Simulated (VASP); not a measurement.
Here is a VASP 6.6.1 calculation.

Contents of POSCAR:

```
ZnAu
1.0
    3.1481645300      0.0000000000      0.0000000000
    0.0000000000      3.1481645300      0.0000000000
    0.0000000000      0.0000000000      3.1481645300
Au Zn
1 1
Direct
    0.0000000000      0.0000000000      0.0000000000
    0.5000000000      0.5000000000      0.5000000000
```

File INCAR.step1:

```
ALGO     = Normal         # electronic algorithm
EDIFF    = 1E-4           # SCF threshold, eV
ENCUT    = 520            # plane-wave cutoff, eV
GGA      = PE             # functional
ISMEAR   = -1             # smearing method
LASPH    = T              # aspherical terms in the spheres
LCHARG   = F              # write CHGCAR
LREAL    = F              # projectors in reciprocal space
LWAVE    = T              # write WAVECAR
NBANDS   = 18             # bands
NELM     = 60             # most SCF steps
PREC     = Accurate       # precision mode
SIGMA    = 0.1            # smearing width, eV
```

File INCAR.step2:

```
ALGO     = Normal         # electronic algorithm
EDIFF    = 1E-6           # SCF threshold, eV
ENCUT    = 520            # plane-wave cutoff, eV
ISIF     = 2              # what is computed and relaxed
ISMEAR   = -1             # smearing method
ISTART   = 1            
LASPH    = T              # aspherical terms in the spheres
LCHARG   = F              # write CHGCAR
LMIXTAU  = T            
LREAL    = F              # projectors in reciprocal space
LWAVE    = F              # write WAVECAR
METAGGA  = R2SCAN         # meta-GGA
NBANDS   = 18             # bands
NELM     = 60             # most SCF steps
PREC     = Accurate       # precision mode
SIGMA    = 0.1            # smearing width, eV
```

File KPOINTS:

```
k-points
0
Gamma
  11 11 11
```

Potentials or basis: VASP PAW PBE potentials, release 64 (Au, Zn).

Launch:

```console
$ cat potpaw_PBE.64/Au/POTCAR potpaw_PBE.64/Zn/POTCAR > POTCAR
$ cp INCAR.step1 INCAR
$ mpirun -np 1 vasp_std > vasp.out
$ cp INCAR.step2 INCAR
$ mpirun -np 1 vasp_std > vasp.out
```

Q: Predict the pressure.

A: 0.3 GPa.

Q: Estimate the band gap on the k mesh.

A: Zero (an odd number of electrons rules out a gap without spin polarisation).

Caveat: the PAW data sets were made with another functional, which shifts forces and pressure a little; spin-orbit coupling is left out, which moves the levels of the heavy elements.

Run time: the r2SCAN single point behind this (2 atoms in its input) needed 67 s on one MPI rank of Intel Xeon 8481C. The host was shared, so the time is rough.
